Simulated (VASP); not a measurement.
Set up this calculation in VASP 6.6.1, as the native input.

```yaml
Task: single point
Functional: PBE
Potentials_or_basis: VASP PAW PBE potentials, release 64 (Pd, Cs_sv, P)
Cutoff: 400 eV
k_mesh: 7 × 7 × 7
Occupations: fermi-dirac, width 0.1 eV
Spin: no spin polarisation
Dipole_correction: no
k_mesh_for_the_DOS: 11 × 11 × 11
Occupations_for_the_DOS: tetrahedron
Further_INCAR_settings: ALGO = Normal; EDIFF = 1e-06; NBANDS = 39
```

Cs2P6Pd:

```xyz
9
Lattice="0.0000 4.5147 4.5147 4.5147 0.0000 4.5147 4.5147 4.5147 0.0000" Properties=species:S:1:pos:R:3 pbc="T T T"
Pd    0.0000    0.0000    0.0000
Cs    2.2573    2.2573    2.2573
Cs    6.7720    6.7720    6.7720
P     2.0768    4.5147    4.5147
P     4.5147    2.0768    4.5147
P     6.9526    4.5147    4.5147
P     4.5147    6.9526    4.5147
P     4.5147    4.5147    2.0768
P     4.5147    4.5147    6.9526
```

The input as run:

POSCAR

```
Cs2P6Pd
1.0
    0.0000000000      4.5146870000      4.5146870000
    4.5146870000      0.0000000000      4.5146870000
    4.5146870000      4.5146870000      0.0000000000
Pd Cs P
1 2 6
Direct
    0.0000000000      0.0000000000      0.0000000000
    0.2500000000      0.2500000000      0.2500000000
    0.7500000000      0.7500000000      0.7500000000
    0.7700000000      0.2300000000      0.2300000000
    0.2300000000      0.7700000000      0.2300000000
    0.2300000000      0.7700000000      0.7700000000
    0.7700000000      0.2300000000      0.7700000000
    0.2300000000      0.2300000000      0.7700000000
    0.7700000000      0.7700000000      0.2300000000
```

INCAR.step1

```
PREC = Accurate ; ENCUT = 400
EDIFF = 1E-6 ; ISMEAR = -1
SIGMA = 0.1 ; LREAL = F
LASPH = T ; NELM = 120
ALGO = Normal ; ISIF = 2
LWAVE = F ; LCHARG = T
LMAXMIX = 4 ; GGA = PE
NBANDS = 39 ; GGA_COMPAT = F
NEDOS = 2001 ; LORBIT = 11
```

KPOINTS.step1

```
regular mesh
0
Gamma
  7 7 7
```

INCAR.step2

```
PREC = Accurate ; ENCUT = 400
EDIFF = 1E-6 ; ISMEAR = -5
SIGMA = 0.1 ; LREAL = F
LASPH = T ; NELM = 120
ALGO = Normal ; ISIF = 2
LWAVE = F ; LCHARG = F
LMAXMIX = 4 ; GGA = PE
LORBIT = 11 ; NBANDS = 39
NEDOS = 2001 ; ICHARG = 11
GGA_COMPAT = F
```

KPOINTS.step2

```
regular mesh
0
Gamma
  11 11 11
```

Potentials or basis: VASP PAW PBE potentials, release 64 (Pd, Cs_sv, P).

The run is started by

```console
$ cat potpaw_PBE.64/Pd/POTCAR potpaw_PBE.64/Cs_sv/POTCAR potpaw_PBE.64/P/POTCAR > POTCAR
$ cp INCAR.step1 INCAR
$ cp KPOINTS.step1 KPOINTS
$ mpirun -np 1 vasp_std > vasp.out
$ cp INCAR.step2 INCAR
$ cp KPOINTS.step2 KPOINTS
$ mpirun -np 1 vasp_std > vasp.out
```

It gave:

- Valence electrons inside the program's atomic spheres: Pd 11.55; Cs 6.68; P 2.45

It took 6 min on 1 thread of Intel(R) Xeon(R) Processor (Emerald Rapids) (shared host), peak memory 0.39 GiB.
